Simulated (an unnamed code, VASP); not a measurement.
# As in VASP and in the unnamed code

```
CELL_PARAMETERS angstrom
1.87999 1.08541 3.32765
-1.87999 1.08541 3.32765
0.00000 -2.17082 3.32765
ATOMIC_POSITIONS crystal
As 0.76951 0.76951 0.76951
As 0.23049 0.23049 0.23049
```

Alike in both runs: task single point; functional LDA; k mesh 10 × 10 × 10; occupations fermi-dirac, width 0.6 eV; no spin polarisation.

|  | VASP | unnamed code |
| --- | --- | --- |
| version | VASP 6.6.1 | unnamed code |
| potentials or method | VASP PAW LDA potentials, release 64 (As), cutoff 500 eV | plane waves (420 eV) with PAW, scalar-relativistic |
| valence electrons in the cell | 10 | 30 |

The unnamed code gave:

| Property | Result |
| --- | --- |
| pressure (GPa) | 1.3 |
| traceless stress, the component that is largest in VASP (GPa) | -0.05 |

**Question.** Which values does VASP return?

**Answer.** Pressure (GPa): 1.7; traceless stress, the component that is largest in VASP (GPa): -0.14.

LDA's correlation is that of Perdew and Zunger in VASP and of Perdew and Wang (1992) in the unnamed code. VASP's potentials hold 10 valence electrons a cell and the unnamed code's 30, so a difference there can come from the potentials and not from the codes.

Run times:

|  | VASP | unnamed code |
| --- | --- | --- |
| wall time | not given | 2.5 s |
| run on | 1 core | 2 threads |
| processor | Intel Xeon 8259CL | Arm Neoverse V1 |
| launch command | `mpirun -np 1 vasp_std > vasp.out` | `dft run input.yaml --threads 2 --pin off --max-ram 5120MiB --backend cpu --events-out ev --progress --plain --runs-dir out` |

Each run was timed once on a host shared with other jobs, which can slow it. A time includes anything else that the run computed. The unnamed code was a development build. These times show the scale of the cost.
